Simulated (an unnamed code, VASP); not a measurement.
MgO: VASP beside the unnamed code

```
Mg O
1.0
     2.08062   -2.08062    0.00000
     2.08062    0.00000   -2.08062
     9.70865    9.18850    8.66835
Mg O
6 6
Direct
  0.00000 0.91509 0.33966
  0.33333 0.28616 0.18870
  0.66667 0.54401 0.49061
  0.00000 0.80187 0.79253
  0.33333 0.17294 0.64157
  0.66667 0.65723 0.03774
  0.66667 0.60062 0.26418
  0.00000 0.97170 0.11322
  0.33333 0.22955 0.41513
  0.66667 0.48740 0.71705
  0.00000 0.85848 0.56609
  0.33333 0.11633 0.86801
```

Alike in both runs: task single point; functional LDA; k mesh 9 × 9 × 2; occupations gaussian, width 0.05 eV; no spin polarisation.

```csv
,VASP,unnamed code
version,VASP 6.6.1,unnamed code
potentials or method,"VASP PAW LDA potentials, release 64 (Mg, O), cutoff 520 eV","scalar-relativistic, plane waves, PAW"
valence electrons in the cell,48,96
```

```csv
,VASP,unnamed code,unnamed code less VASP
gap on the k mesh at the Fermi level (eV),none,none,-
pressure (GPa),-2.9,-1.4,+1.56
"traceless stress, the component that is largest in VASP (GPa)",-4.05,-4.09,-0.039
rms of the force components (eV/Å),0.585,0.591,+0.0061
```

LDA's correlation is that of Perdew and Zunger in VASP and of Perdew and Wang (1992) in the unnamed code. Atom by atom the forces differ by 0.009 eV/Å (rms over components). A gap of «none» marks a metal or a gap that the smearing closes. VASP's potentials hold 48 valence electrons a cell and the unnamed code's 96, so a difference there can come from the potentials and not from the codes.

Cost of the runs:

- unnamed code: 91 s of wall time on 2 threads of an Arm Neoverse N1, started by `dft run input.yaml --threads 2 --pin off --max-ram 4096MiB --backend cpu --events-out ev --progress --plain --runs-dir out`.

Each run was timed once on a host shared with other jobs, which can slow it. A run may also have computed things that aren't shown. The unnamed code was a development build.
